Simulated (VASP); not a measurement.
Write the native input for VASP 6.6.1 that does the following.

```yaml
Task: single point
Functional: PBE
Potentials_or_basis: VASP PAW PBE potentials, release 64 (Ra_sv, Br)
Cutoff: 520 eV
k_mesh: 3 × 3 × 3
Occupations: gaussian, width 0.05 eV
Spin: no spin polarisation
Dipole_correction: no
Further_INCAR_settings: ALGO = Fast; EDIFF = 1e-06; NBANDS = 60
```

The structure of RaBr2 lies in POSCAR:

```
RaBr2
1.0
   10.2572152534      0.0000000001      0.0000000000
   -5.1286076268      8.8830089815      0.0000000000
    0.0000000000      0.0000000000      7.8046743942
Ra Br
4 8
Direct
    0.0000000000      0.0000000000      0.0000000000
    0.0000000000      0.5000000000      0.0000000000
    0.5000000000      0.0000000000      0.0000000000
    0.5000000000      0.5000000000      0.0000000000
    0.1666666667      0.3333333333      0.1971764170
    0.3333333333      0.1666666667      0.8028235830
    0.1666666667      0.8333333333      0.1971764170
    0.3333333333      0.6666666667      0.8028235830
    0.6666666667      0.3333333333      0.1971764170
    0.8333333333      0.1666666667      0.8028235830
    0.6666666667      0.8333333333      0.1971764170
    0.8333333333      0.6666666667      0.8028235830
```

The input as run:

INCAR

```
  PREC = Accurate
  ENCUT = 520
  EDIFF = 1E-6
  ISMEAR = 0
  SIGMA = 0.05
  LREAL = F
  LASPH = T
  NELM = 100
  ALGO = Fast
  ISIF = 2
  LWAVE = F
  LCHARG = T
  GGA = PE
  LELF = T
  LVHAR = T
  NBANDS = 60
```

KPOINTS

```
Automatic mesh
0
Gamma
  3 3 3
```

Potentials or basis: VASP PAW PBE potentials, release 64 (Ra_sv, Br).

Run with:

```console
$ cat potpaw_PBE.64/Ra_sv/POTCAR potpaw_PBE.64/Br/POTCAR > POTCAR
$ mpirun -np 1 vasp_std > vasp.out
```

It gave:

| Quantity | Value |
| --- | --- |
| Pressure | 0.0 GPa |
| Largest force | 0.009 eV/Å |
| Band gap on the k mesh | 4.40 eV |

Caveat: spin-orbit coupling is left out, which moves the levels of the heavy elements; this functional lacks dispersion, which binds layers or chains, so the pressure and a relaxed spacing across them are unreliable.

Run time: 9.3 min on 1 thread of Intel(R) Xeon(R) 6975P-C (Granite Rapids) (shared host), peak memory 0.89 GiB.
